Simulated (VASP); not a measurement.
# TiN (Fm-3m) in VASP: single point with PBEsol

Aim: the single point of TiN with PBEsol.

Everything below comes from runs of VASP 6.6.1. Logs are shortened: lines on timing, memory, paths and dates and some standing lists are left out, and cuts for length are marked.

### Step 1. The cell of the first run

Symmetry: Fm-3m, No. 225, cubic system. Conventional cell: a = 4.204 Å, b = 4.204 Å, c = 4.204 Å, α = 90.00°, β = 90.00°, γ = 90.00°. Ti (site symmetry m-3m) has 6 N at 2.10 Å within 2.8 Å. N (site symmetry m-3m) has 6 Ti at 2.10 Å within 2.8 Å.

### Step 2. Single point, PBEsol

INCAR

```
SYSTEM = TiN
PREC = Accurate ; ENCUT = 600
EDIFF = 1E-6 ; ISMEAR = 0
SIGMA = 0.1 ; LREAL = .FALSE.
LASPH = .TRUE. ; NELM = 120
ALGO = Normal ; ISIF = 2
LWAVE = .FALSE. ; LCHARG = .FALSE.
GGA = PS ; NBANDS = 16
GGA_COMPAT = .FALSE.
```

KPOINTS

```
Automatic mesh
0
G
  18 18 18
  0 0 0
```

POSCAR

```
TiN
1.0
    0.0000000000      2.1019140068      2.1019140068
    2.1019140068      0.0000000000      2.1019140068
    2.1019140068      2.1019140068      0.0000000000
Ti N
1 1
Direct
    0.0000000000      0.0000000000      0.0000000000
    0.5000000000      0.5000000000      0.5000000000
```

Potentials or basis: VASP PAW PBE potentials, release 64 (Ti_sv, N).

On the command line:

```bash
$ cat potpaw_PBE.64/Ti_sv/POTCAR potpaw_PBE.64/N/POTCAR > POTCAR
$ mpirun -np 1 vasp_std > vasp.out
```

OUTCAR:

```text
SYSTEM = TiN
   PREC = Accurate
   ENCUT = 600
   EDIFF = 1E-6
   ISMEAR = 0
   LREAL = .FALSE.
   LASPH = .TRUE.
   NELM = 120
   ISIF = 2
   GGA = PS

 ion  position               nearest neighbor table
   1  0.000  0.000  0.000-   2 2.10   2 2.10   2 2.10   2 2.10   2 2.10   2 2.10
   2  0.500  0.500  0.500-   1 2.10   1 2.10   1 2.10   1 2.10   1 2.10   1 2.10

  LATTYP: Found a face centered cubic cell.
 ALAT       =     4.2038280136

  Lattice vectors:

 A1 = (   0.0000000000,   2.1019140068,   2.1019140068)
 A2 = (   2.1019140068,   0.0000000000,   2.1019140068)
 A3 = (   2.1019140068,   2.1019140068,   0.0000000000)

Analysis of symmetry for initial positions (statically):
=====================================================================
 Subroutine PRICEL returns:
 Original cell was already a primitive cell.

 Routine SETGRP: Setting up the symmetry group for a
 face centered cubic supercell.

 Subroutine GETGRP returns: Found 48 space group operations
 (whereof 48 operations were pure point group operations)
 out of a pool of 48 trial point group operations.

The static configuration has the point symmetry O_h .

Analysis of symmetry for dynamics (positions and initial velocities):
=====================================================================
 Subroutine PRICEL returns:
 Original cell was already a primitive cell.

 Routine SETGRP: Setting up the symmetry group for a
 face centered cubic supercell.

 Subroutine GETGRP returns: Found 48 space group operations
 (whereof 48 operations were pure point group operations)
 out of a pool of 48 trial point group operations.

The dynamic configuration has the point symmetry O_h .

 Subroutine INISYM returns: Found 48 space group operations
 (whereof 48 operations are pure point group operations),
 and found     1 'primitive' translations

----------------------------------------------------------------------------------------

                                     Primitive cell

  volume of cell :      18.5727

  direct lattice vectors                    reciprocal lattice vectors
     0.000000000  2.101914007  2.101914007    -0.237878428  0.237878428  0.237878428
     2.101914007  0.000000000  2.101914007     0.237878428 -0.237878428  0.237878428
     2.101914007  2.101914007  0.000000000     0.237878428  0.237878428 -0.237878428

  length of vectors
     2.972555295  2.972555295  2.972555295     0.412017524  0.412017524  0.412017524

  position of ions in fractional coordinates (direct lattice)
     0.000000000  0.000000000  0.000000000
     0.500000000  0.500000000  0.500000000

  ion indices of the primitive-cell ions
   primitive index   ion index
                 1           1
                 2           2

----------------------------------------------------------------------------------------

 KPOINTS: Automatic mesh

Automatic generation of k-mesh.
 Grid dimensions read from file:
 generate k-points for:   18   18   18

 Generating k-lattice:

  Cartesian coordinates                     Fractional coordinates (reciprocal lattice)
    -0.013215468  0.013215468  0.013215468     0.055555556  0.000000000  0.000000000
     0.013215468 -0.013215468  0.013215468     0.000000000  0.055555556  0.000000000
     0.013215468  0.013215468 -0.013215468     0.000000000  0.000000000  0.055555556

  Length of vectors
     0.022889862  0.022889862  0.022889862

  Shift w.r.t. Gamma in fractional coordinates (k-lattice)
     0.000000000  0.000000000  0.000000000

 Subroutine IBZKPT returns following result:
 ===========================================

 Found    195 irreducible k-points:

 Following reciprocal coordinates:
            Coordinates               Weight
  0.000000  0.000000  0.000000      1.000000
  0.055556  0.000000  0.000000      8.000000
  0.111111  0.000000  0.000000      8.000000
  0.166667  0.000000  0.000000      8.000000
  0.222222  0.000000  0.000000      8.000000
  0.277778  0.000000  0.000000      8.000000
[... 16 lines left out ...]
 -0.277778  0.055556  0.000000     24.000000
 -0.222222  0.055556  0.000000     24.000000
 [... further k-points ...]
   k-points           NKPTS =    195   k-points in BZ     NKDIM =    195   number of bands    NBANDS=     16
   number of dos      NEDOS =    301   number of ions     NIONS =      2
   total plane-waves  NPLWV =  13824
   dimension x,y,z NGX =    24 NGY =   24 NGZ =   24
   dimension x,y,z NGXF=    48 NGYF=   48 NGZF=   48
   ions per type =               1   1
   NGX,Y,Z   is equivalent  to a cutoff of  13.42, 13.42, 13.42 a.u.
   NGXF,Y,Z  is equivalent  to a cutoff of  26.84, 26.84, 26.84 a.u.
 SYSTEM =  TiN
   PREC   = accura    normal or accurate (medium, high low for compatibility)
   ISTART =      0    job   : 0-new  1-cont  2-samecut
   ICHARG =      2    charge: 1-file 2-atom 10-const
   ISPIN  =      1    spin polarized calculation?
   LNONCOLLINEAR =      F non collinear calculations
   LSORBIT =      F    spin-orbit coupling
   LASPH  =      T    aspherical Exc in radial PAW
   ENCUT  =  600.0 eV  44.10 Ry    6.64 a.u.   5.94  5.94  5.94*2*pi/ulx,y,z
   NELM   =    120;   NELMIN=  2; NELMDL= -5     # of ELM steps
   EDIFF  = 0.1E-05   stopping-criterion for ELM
   LREAL  =      F    real-space projection
   EDIFFG = 0.1E-04   stopping-criterion for IOM
   NSW    =      0    number of steps for IOM
   IBRION =     -1    ionic relax: 0-MD 1-quasi-New 2-CG
   NFREE  =      0    steps in history (QN), initial steepest desc. (CG)
   ISIF   =      2    stress and relaxation
   ISYM   =      2    0-nonsym 1-usesym 2-fastsym
   POTIM  = 0.5000    time-step for ionic-motion
   TEBEG  =    0.0;   TEEND  =   0.0 temperature during run
   PSTRESS=    0.0 pullay stress
   NELECT =      17.0000    total number of electrons
   NUPDOWN=      -1.0000    fix difference up-down
   EMIN   =  10.00;   EMAX   =-10.00  energy-range for DOS
   EFERMI =   0.00;   METHOD = LEGACY
   ISMEAR =     0;   SIGMA  =   0.10  broadening in eV -4-tet -1-fermi 0-gaus
   EFERMI_NEDOS =   21; number of points for ismear=-14 and -15
   IALGO  =     38    algorithm
   IMIX   =      4    mixing-type and parameters
     AMIX     =   0.40;   BMIX     =  1.00
     AMIX_MAG =   1.60;   BMIX_MAG =  1.00
  volume/ion in A,a.u.               =       9.29        62.67
  Fermi-wavevector in a.u.,A,eV,Ry     =   1.589521  3.003759 34.376155  2.526576
  Thomas-Fermi vector in A             =   2.688357
   LORBIT       =      0    0 simple, 1 ext, 2 COOP (PROOUT), +10 PAW based schemes
   GGA     = PS    functional components
   LHFCALC =     F    Hartree Fock is set to
   AEXX    =    0.0000 exact exchange contribution
   IVDW    =     0    specifies the selected vdW correction
   LEPSILON=     F    determine dielectric tensor
   LRPA    =     F    only Hartree local field effects (RPA)
 non-spin polarized calculation
 Gauss-broadening in eV      SIGMA  =   0.10
  energy-cutoff  :      600.00
  volume of cell :       18.57
 maximum number of plane-waves:       636
   NGX = 11   NGY = 11   NGZ = 11

 number of electron      16.9999998 magnetization

 Free energy of the ion-electron system (eV)
  ---------------------------------------------------
  ext. energy  EPLUGINS =         0.00000000
  ---------------------------------------------------
  free energy    TOTEN  =       -20.78363577 eV

  energy without entropy =      -20.77962054  energy(sigma->0) =      -20.78162815

 E-fermi :  11.6756     XC(G=0): -13.3721

 val. band max:       11.6394515439   @ k =  -0.1667   0.1111   0.0000
 cond. band min:      11.6841421595   @ k =   0.4444   0.2222   0.1111
 fundamental gap:      0.0446906156
 Fermi energy:        11.6755754177

 k-point     1 :       0.0000    0.0000    0.0000
  band No.  band energies     occupation
      1     -45.8904      2.00000
      2     -21.9498      2.00000
      3     -21.9498      2.00000
      4     -21.9498      2.00000
      5      -5.5280      2.00000
      6       9.6247      2.00000
[... 8 lines left out ...]
     15      24.8153      0.00000
     16      31.7697      0.00000

 k-point     2 :       0.0556    0.0000    0.0000
  band No.  band energies     occupation
      1     -45.8870      2.00000
      2     -21.9730      2.00000
      3     -21.9517      2.00000
      4     -21.9517      2.00000
      5      -5.4638      2.00000
      6       9.2428      2.00000
[... 8 lines left out ...]
     15      24.8791      0.00000
     16      31.6706      0.00000

 k-point     3 :       0.1111    0.0000    0.0000
  band No.  band energies     occupation
      1     -45.8774      2.00000
      2     -22.0393      2.00000
      3     -21.9571      2.00000
      4     -21.9571      2.00000
      5      -5.2765      2.00000
      6       8.4346      2.00000
[... 8 lines left out ...]
     15      24.9969      0.00000
     16      31.3916      0.00000

 k-point     4 :       0.1667    0.0000    0.0000
  band No.  band energies     occupation
      1     -45.8625      2.00000
      2     -22.1395      2.00000
      3     -21.9654      2.00000
      4     -21.9654      2.00000
      5      -4.9804      2.00000
      6       7.4823      2.00000
[... 8 lines left out ...]
     15      25.0029      0.00000
     16      30.8177      0.00000
[... 324 lines left out ...]
 k-point    22 :      -0.3333    0.0556    0.0000
  band No.  band energies     occupation
      1     -45.7991      2.00000
      2     -22.5316      2.00000
      3     -22.0231      2.00000
      4     -21.9928      2.00000
      5      -3.5681      2.00000
      6       4.4725      2.00000
[... 8 lines left out ...]
     15      24.9250      0.00000
     16      27.3384      0.00000

 k-point    23 :      -0.2778    0.0556    0.0000
  band No.  band energies     occupation
      1     -45.8164      2.00000
      2     -22.4247      2.00000
      3     -22.0148      2.00000
      4     -21.9811      2.00000
      5      -3.9938      2.00000
      6       5.2311      2.00000
[... 8 lines left out ...]
     15      24.7139      0.00000
     16      28.1345      0.00000

 k-point    24 :      -0.2222    0.0556    0.0000
  band No.  band energies     occupation
      1     -45.8355      2.00000
      2     -22.3039      2.00000
      3     -22.0036      2.00000
      4     -21.9698      2.00000
      5      -4.4258      2.00000
      6       6.0954      2.00000
[... 8 lines left out ...]
     15      24.7879      0.00000
     16      28.9897      0.00000

 [... further k-points ...]

------------------------ aborting loop because EDIFF is reached ----------------------------------------

  FORCE on cell =-STRESS in cart. coord.  units (eV):
  Direction    XX          YY          ZZ          XY          YZ          ZX
  --------------------------------------------------------------------------------------
  -------------------------------------------------------------------------------------
  Total        0.0416433      0.0416433      0.0416433      0.0000000     -0.0000000      0.0000000
  in kB        3.5923672      3.5923672      3.5923672      0.0000000     -0.0000000      0.0000000
  external PRESSURE =       3.5923672 kB  Pullay stress =       0.0000000 kB

 VOLUME and BASIS-vectors are now :
 -----------------------------------------------------------------------------
  energy-cutoff  :      600.00
  volume of cell :       18.57
      direct lattice vectors                 reciprocal lattice vectors
     0.000000000  2.101914007  2.101914007    -0.237878428  0.237878428  0.237878428
     2.101914007  0.000000000  2.101914007     0.237878428 -0.237878428  0.237878428
     2.101914007  2.101914007  0.000000000     0.237878428  0.237878428 -0.237878428

 POSITION                                       TOTAL-FORCE (eV/Angst)
 -----------------------------------------------------------------------------------
      0.00000      0.00000      0.00000        -0.000000      0.000000     -0.000000
      2.10191      2.10191      2.10191         0.000000     -0.000000      0.000000
 -----------------------------------------------------------------------------------
    total drift:                                0.000000     -0.000000     -0.000000

  FREE ENERGIE OF THE ION-ELECTRON SYSTEM (eV)
  ---------------------------------------------------
  free  energy   TOTEN  =       -20.7836357744 eV

  energy  without entropy=      -20.7796205354  energy(sigma->0) =      -20.78162815
```

Run time: 45 s. Hardware: 1 thread of Intel Xeon (Emerald Rapids), shared host; peak memory 0.19 GiB.

What came out:

```yaml
Free_energy: -20.7836 eV
Pressure: 0.4 GPa
Band_gap_on_the_k_mesh: zero (an odd number of electrons rules out a gap without spin polarisation)
```

Levels at points of the mesh, in eV from the Fermi level:
| k point | band 6 | band 7 | band 8 | band 9 | band 10 | band 11 | band 12 | band 13 |
| --- | --- | --- | --- | --- | --- | --- | --- | --- |
| (0.00, 0.00, 0.00) | -2.05 | -2.05 | -2.05 | -0.65 | -0.65 | -0.65 | 0.60 | 0.60 |
| (0.50, 0.00, 0.00) | -8.28 | -5.63 | -5.63 | 1.78 | 1.78 | 2.49 | 6.00 | 6.00 |
| (0.50, 0.50, 0.00) | -5.90 | -3.25 | -3.25 | -3.23 | 1.72 | 2.52 | 2.52 | 3.86 |

Caveat: the PAW data sets were made with another functional, which shifts forces and pressure a little; an odd number of electrons without spin polarisation forces a metal; a magnetic or distorted state may lie lower.

The gap in the log of VASP goes by the Fermi energy; the results here count the filled bands.